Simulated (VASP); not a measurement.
# W (Im-3m) in VASP: a series of runs

Aim: see how the results for W move with the level of theory and the settings. Levels: r2SCAN+rVV10, PBEsol. Tasks: relaxation of cell and atoms.

Program: VASP 6.6.1. These are calculated values, not measurements. Logs are shortened: lines on timing, memory, paths and dates and some standing lists are left out, and cuts for length are marked.

### 1 The cell of the first run

The structure is cubic, space group Im-3m (No. 229). Conventional cell: a = 3.165 Å, b = 3.165 Å, c = 3.165 Å, α = 90.00°, β = 90.00°, γ = 90.00°. Within 3.6 Å of W (site symmetry m-3m) lie 14 W at 2.74 to 3.16 Å.

### 2 Relaxation of cell and atoms, r2SCAN+rVV10

Input file POSCAR:

```
W
1.0
    2.7407020215     -0.0000000152     -0.0000000263
   -0.9135673262      2.5839586512     -0.0000000263
   -0.9135673262     -1.2919792876      2.2377738561
W
1
Direct
    0.0000000000      0.0000000000      0.0000000000
```

Input file INCAR.step1:

```
PREC     = Accurate       # precision mode
ENCUT    = 550            # plane-wave cutoff, eV
ISMEAR   = -1             # smearing method
SIGMA    = 0.05           # smearing width, eV
LREAL    = F              # projectors in reciprocal space
LASPH    = T              # aspherical terms in the spheres
NELM     = 120            # most SCF steps
GGA      = PE             # functional
ALGO     = Normal         # electronic algorithm
EDIFF    = 1E-5           # SCF threshold, eV
LWAVE    = T              # write WAVECAR
LCHARG   = F              # write CHGCAR
GGA_COMPAT= F            
IBRION   = 2              # ionic algorithm
ISIF     = 3              # what is computed and relaxed
EDIFFG   = -0.005         # ionic threshold
NELMIN   = 4            
NSW      = 100            # ionic steps
```

Input file INCAR.step2:

```
PREC     = Accurate       # precision mode
ENCUT    = 550            # plane-wave cutoff, eV
EDIFF    = 1E-7           # SCF threshold, eV
ISMEAR   = -1             # smearing method
SIGMA    = 0.05           # smearing width, eV
LREAL    = F              # projectors in reciprocal space
LASPH    = T              # aspherical terms in the spheres
NELM     = 120            # most SCF steps
ALGO     = Normal         # electronic algorithm
ISIF     = 3              # what is computed and relaxed
LWAVE    = F              # write WAVECAR
LCHARG   = F              # write CHGCAR
METAGGA  = R2SCAN         # meta-GGA
LMIXTAU  = T            
LUSE_VDW = T            
IVDW_NL  = 2            
BPARAM   = 11.95        
CPARAM   = 0.0093       
IBRION   = 2              # ionic algorithm
NSW      = 80             # ionic steps
EDIFFG   = -0.01          # ionic threshold
ISTART   = 1            
GGA_COMPAT= F            
NELMIN   = 4
```

Input file KPOINTS:

```
Automatic mesh
0
Gamma
  13 13 13
```

Potentials or basis: VASP PAW PBE potentials, release 64 (W_sv).

Started as:

```console
> cat potpaw_PBE.64/W_sv/POTCAR > POTCAR
> cp INCAR.step1 INCAR
> mpirun -np 1 vasp_std > vasp.out
> cp INCAR.step2 INCAR
> mpirun -np 1 vasp_std > vasp.out
```

OUTCAR:

```text
PREC = Accurate
   ENCUT = 550
   EDIFF = 1E-7
   ISMEAR = -1
   LREAL = F
   LASPH = T
   NELM = 120
   ISIF = 3
   METAGGA = R2SCAN
   IVDW_NL = 2
   BPARAM = 11.95
   IBRION = 2
   NSW = 80
   EDIFFG = -0.01
   ISTART = 1
   NELMIN = 4

 ion  position               nearest neighbor table
   1  0.000  0.000  0.000-

  LATTYP: Found a body centered cubic cell.
 ALAT       =     3.1646900997

  Lattice vectors:

 A1 = (   2.7407020215,  -0.0000000152,  -0.0000000263)
 A2 = (  -0.9135673262,   2.5839586512,  -0.0000000263)
 A3 = (  -0.9135673262,  -1.2919792876,   2.2377738561)

Analysis of symmetry for initial positions (statically):
=====================================================================
 Subroutine PRICEL returns:
 Original cell was already a primitive cell.

 Routine SETGRP: Setting up the symmetry group for a
 body centered cubic supercell.

 Subroutine GETGRP returns: Found 48 space group operations
 (whereof 48 operations were pure point group operations)
 out of a pool of 48 trial point group operations.

The static configuration has the point symmetry O_h .

Analysis of symmetry for dynamics (positions and initial velocities):
=====================================================================
 Subroutine PRICEL returns:
 Original cell was already a primitive cell.

 Routine SETGRP: Setting up the symmetry group for a
 body centered cubic supercell.

 Subroutine GETGRP returns: Found 48 space group operations
 (whereof 48 operations were pure point group operations)
 out of a pool of 48 trial point group operations.

The dynamic configuration has the point symmetry O_h .

 Subroutine INISYM returns: Found 48 space group operations
 (whereof 48 operations are pure point group operations),
 and found     1 'primitive' translations

----------------------------------------------------------------------------------------

                                     Primitive cell

  volume of cell :      15.8476

  direct lattice vectors                    reciprocal lattice vectors
     2.740702022 -0.000000015 -0.000000026     0.364870022  0.129001034  0.223436337
    -0.913567326  2.583958651 -0.000000026     0.000000004  0.387003101  0.223436337
    -0.913567326 -1.291979288  2.237773856     0.000000004  0.000000006  0.446872685

[... 93 lines left out ...]
   NUPDOWN=      -1.0000    fix difference up-down
   EMIN   =  10.00;   EMAX   =-10.00  energy-range for DOS
   EFERMI =   0.00;   METHOD = LEGACY
   ISMEAR =    -1;   SIGMA  =   0.05  broadening in eV -4-tet -1-fermi 0-gaus
   EFERMI_NEDOS =   21; number of points for ismear=-14 and -15
   IALGO  =     38    algorithm
   IMIX   =      4    mixing-type and parameters
     AMIX     =   0.40;   BMIX     =  1.00
     AMIX_MAG =   1.60;   BMIX_MAG =  1.00
  volume/ion in A,a.u.               =      15.85       106.94
  Fermi-wavevector in a.u.,A,eV,Ry     =   1.570832  2.968441 33.572541  2.467512
  Thomas-Fermi vector in A             =   2.672506
   LORBIT       =      0    0 simple, 1 ext, 2 COOP (PROOUT), +10 PAW based schemes
   METAGGA = R2SCAN    functional components
   LHFCALC =     F    Hartree Fock is set to
   AEXX    =    0.0000 exact exchange contribution
   IVDW_NL    =     2    kernel type
   BPARAM     =11.9500
   IVDW    =     0    specifies the selected vdW correction
   LEPSILON=     F    determine dielectric tensor
   LRPA    =     F    only Hartree local field effects (RPA)
 conjugate gradient relaxation of ions
 non-spin polarized calculation
  energy-cutoff  :      550.00
  volume of cell :       15.85
 maximum number of plane-waves:       478
 NGX is ok and might be reduce to    24

--------------------------------------- Ionic step        1  -------------------------------------------

 number of electron      14.0000002 magnetization

 Free energy of the ion-electron system (eV)
  ---------------------------------------------------
  ext. energy  EPLUGINS =         0.00000000
  ---------------------------------------------------
  free energy    TOTEN  =       -51.15411817 eV

  energy without entropy =      -51.15248770  energy(sigma->0) =      -51.15330293

------------------------ aborting loop because EDIFF is reached ----------------------------------------

  FORCE on cell =-STRESS in cart. coord.  units (eV):
  Direction    XX          YY          ZZ          XY          YZ          ZX
  --------------------------------------------------------------------------------------
  -------------------------------------------------------------------------------------
  Total        0.0540110      0.0540110      0.0540110     -0.0000000      0.0000000     -0.0000000
  in kB        5.4604563      5.4604563      5.4604563     -0.0000000      0.0000000     -0.0000000
  external PRESSURE =       5.4604563 kB  Pullay stress =       0.0000000 kB
[... 57 lines left out ...]
--------------------------------------- Ionic step        3  -------------------------------------------

 number of electron      14.0000002 magnetization

 Free energy of the ion-electron system (eV)
  ---------------------------------------------------
  ext. energy  EPLUGINS =         0.00000000
  ---------------------------------------------------
  free energy    TOTEN  =       -51.15416139 eV

  energy without entropy =      -51.15252881  energy(sigma->0) =      -51.15334510

 E-fermi :  11.2754     XC(G=0): -14.9689

 val. band max:       11.1226826172   @ k =  -0.3077   0.3077   0.2308
 cond. band min:      11.2778620170   @ k =   0.4615   0.0769   0.0000
 fundamental gap:      0.1551793998
 Fermi energy:        11.2754322237

 k-point     1 :       0.0000    0.0000    0.0000
  band No.  band energies     occupation
      1     -64.8332      2.00000
      2     -27.6957      2.00000
      3     -27.6957      2.00000
      4     -27.6957      2.00000
      5       1.1245      2.00000
      6       9.9857      2.00000
      7       9.9857      2.00000
      8       9.9857      2.00000
      9      13.8249      0.00000
     10      13.8249      0.00000
     11      26.5039      0.00000
[... 309 lines left out ...]
 k-point    24 :       0.2308    0.0769    0.0769
  band No.  band energies     occupation
      1     -64.7244      2.00000
      2     -28.6775      2.00000
      3     -27.9965      2.00000
      4     -27.7711      2.00000
      5       4.9023      2.00000
      6       8.0353      2.00000
      7       8.7180      2.00000
      8      13.5239      0.00000
      9      14.2294      0.00000
     10      15.3876      0.00000
     11      26.2896      0.00000

 [... further k-points ...]
[... 5 lines left out ...]
  --------------------------------------------------------------------------------------
  -------------------------------------------------------------------------------------
  Total        0.0008218      0.0008218      0.0008218     -0.0000000      0.0000000     -0.0000000
  in kB        0.0829446      0.0829446      0.0829446     -0.0000000      0.0000000     -0.0000000
  external PRESSURE =       0.0829446 kB  Pullay stress =       0.0000000 kB
[... 16 lines left out ...]
  FREE ENERGIE OF THE ION-ELECTRON SYSTEM (eV)
  ---------------------------------------------------
  free  energy   TOTEN  =       -51.1541613865 eV

  energy  without entropy=      -51.1525288055  energy(sigma->0) =      -51.15334510

 reached required accuracy - stopping structural energy minimisation
```

OUTCAR.step1:

```text
PREC = Accurate
   ENCUT = 550
   ISMEAR = -1
   LREAL = F
   LASPH = T
   NELM = 120
   GGA = PE
   EDIFF = 1E-5
[... 656 lines left out ...]
  -------------------------------------------------------------------------------------
  Total       -0.0019670     -0.0019670     -0.0019670      0.0000000     -0.0000000      0.0000000
  in kB       -0.1951757     -0.1951757     -0.1951757      0.0000000     -0.0000000      0.0000000
  external PRESSURE =      -0.1951757 kB  Pullay stress =       0.0000000 kB
[... 16 lines left out ...]
  FREE ENERGIE OF THE ION-ELECTRON SYSTEM (eV)
  ---------------------------------------------------
  free  energy   TOTEN  =       -12.9688702836 eV

  energy  without entropy=      -12.9669754238  energy(sigma->0) =      -12.96792285

 reached required accuracy - stopping structural energy minimisation
```

Run time: 3.5 min. Hardware: 1 thread of Intel Xeon 8481C, shared host; peak memory 0.23 GiB.

Results:

```
Free energy                           : -51.1542 eV
Relaxed volume                        : 15.87 Å³/atom
Relaxed cell                          : a = 2.742 Å, b = 2.742 Å, c = 2.742 Å, α = 109.47°, β = 109.47°, γ = 109.47°
Space group after relaxing (to 0.1 Å) : Im-3m (No. 229)
Energy gained by relaxing             : 0.0 meV/atom
Ionic steps                           : 3
Pressure after relaxing               : 0.0 GPa
Band gap on the k mesh                : zero (bands 7 and 8 overlap by 5.93 eV)
```

Final structure:
```yaml
crystal:
  lattice:
    - [2.74220, 0.00000, 0.00000]
    - [-0.91407, 2.58537, 0.00000]
    - [-0.91407, -1.29269, 2.23900]
  atoms:
    - { symbol: W, position: [0.00000, 0.00000, 0.00000] }
```

Caveat: the PAW data sets were made with another functional, which shifts forces and pressure a little; spin-orbit coupling is left out, which moves the levels of the heavy elements.

### 3 Relaxation of cell and atoms, PBEsol

Input file INCAR:

```
SYSTEM = W
  PREC = Accurate
  ENCUT = 500
  EDIFF = 1E-7
  ISMEAR = -1
  SIGMA = 0.05
  LREAL = .FALSE.
  LASPH = .TRUE.
  NELM = 120
  ALGO = Normal
  ISIF = 3
  LWAVE = .FALSE.
  LCHARG = .FALSE.
  GGA = PS
  IBRION = 2
  NSW = 80
  EDIFFG = -0.01
  GGA_COMPAT = .FALSE.
  NELMIN = 4
```

Input file KPOINTS:

```
regular mesh
0
G
  13 13 13
  0 0 0
```

POSCAR is that of step 2.

Potentials or basis: VASP PAW PBE potentials, release 64 (W_sv).

Started as:

```console
> cat potpaw_PBE.64/W_sv/POTCAR > POTCAR
> mpirun -np 1 vasp_std > vasp.out
```

Run time: 22 s. Hardware: 1 thread of Intel Xeon 8481C, shared host; peak memory 0.14 GiB.

Results (log left out):

- Free energy: -13.8202 eV
- Relaxed volume: 15.71 Å³/atom
- Relaxed cell: a = 2.733 Å, b = 2.733 Å, c = 2.733 Å, α = 109.47°, β = 109.47°, γ = 109.47°
- Space group after relaxing (to 0.1 Å): Im-3m (No. 229)
- Energy gained by relaxing: 1.2 meV/atom
- Ionic steps: 3
- Pressure after relaxing: 0.0 GPa
- Band gap on the k mesh: zero (bands 7 and 8 overlap by 5.83 eV)

The path:
```
step  energy change (eV)  largest force (eV/Å)  pressure (GPa)  volume (Å³)
   1              0.0000                0.0000           -2.84        15.85
   2              0.0158                0.0000           11.34        15.21
   3             -0.0012                0.0000           -0.04        15.71
```

Final structure:
```
W
1.0
     2.73278    0.00000    0.00000
    -0.91093    2.57649    0.00000
    -0.91093   -1.28825    2.23131
W
1
Cartesian
  0.0000 0.0000 0.0000
```

Levels at points of the mesh, in eV from the Fermi level:
| k point | band 5 | band 6 | band 7 | band 8 | band 9 | band 10 |
| --- | --- | --- | --- | --- | --- | --- |
| (0.00, 0.00, 0.00) | -9.75 | -1.29 | -1.29 | -1.29 | 2.21 | 2.21 |

Caveat: the PAW data sets were made with another functional, which shifts forces and pressure a little; spin-orbit coupling is left out, which moves the levels of the heavy elements.

The gap in the log of VASP goes by the Fermi energy; the results here count the filled bands.